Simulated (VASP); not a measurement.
Wanted: the native input for a VASP 6.6.1 run.

| Item | Value |
| --- | --- |
| Task | single point |
| Functional | BLYP |
| Potentials or basis | VASP PAW PBE potentials, release 64 (Cl) |
| Cutoff | 520 eV |
| k mesh | 1 × 1 × 1 |
| Occupations | fermi-dirac, width 0.01 eV |
| Spin | no spin polarisation |
| Dipole correction | no |
| Further INCAR settings | ALGO = Normal; EDIFF = 1e-06; NBANDS = 14 |

The structure of Cl2 lies in POSCAR:

```
Cl
1.0
   12.0000000000      0.0000000000      0.0000000000
    0.0000000000     12.3000000000      0.0000000000
    0.0000000000      0.0000000000     12.6000000000
Cl
2
Direct
    0.5000000000      0.5000000000      0.4191178266
    0.5000000000      0.5000000000      0.5808821734
```

The input as run:

INCAR

```
AGGAC = 1.0
AGGAX = 1.0
ALDAC = 0.0
ALDAX = 1.0
ALGO = Normal
EDIFF = 1E-6
ENCUT = 520
GGA = B5
ISIF = 2
ISMEAR = -1
LASPH = T
LCHARG = T
LELF = T
LREAL = F
LVHAR = T
LWAVE = F
NBANDS = 14
NELM = 100
PREC = Accurate
SIGMA = 0.01
```

KPOINTS

```
k-points
0
Gamma
  1 1 1
```

Potentials or basis: VASP PAW PBE potentials, release 64 (Cl).

The run is started by

```bash
$ cat potpaw_PBE.64/Cl/POTCAR > POTCAR
$ mpirun -np 1 vasp_gam > vasp.out
```

It gave:

```
Largest force                   : 0.177 eV/Å
Gap between the frontier levels : 2.74 eV
```

Caveat: the PAW data sets were made with another functional, which shifts forces and pressure a little.

It took 3.5 min on 1 thread of Intel(R) Xeon(R) Platinum 8488C (Sapphire Rapids), on a shared host, peak memory 1.2 GiB.
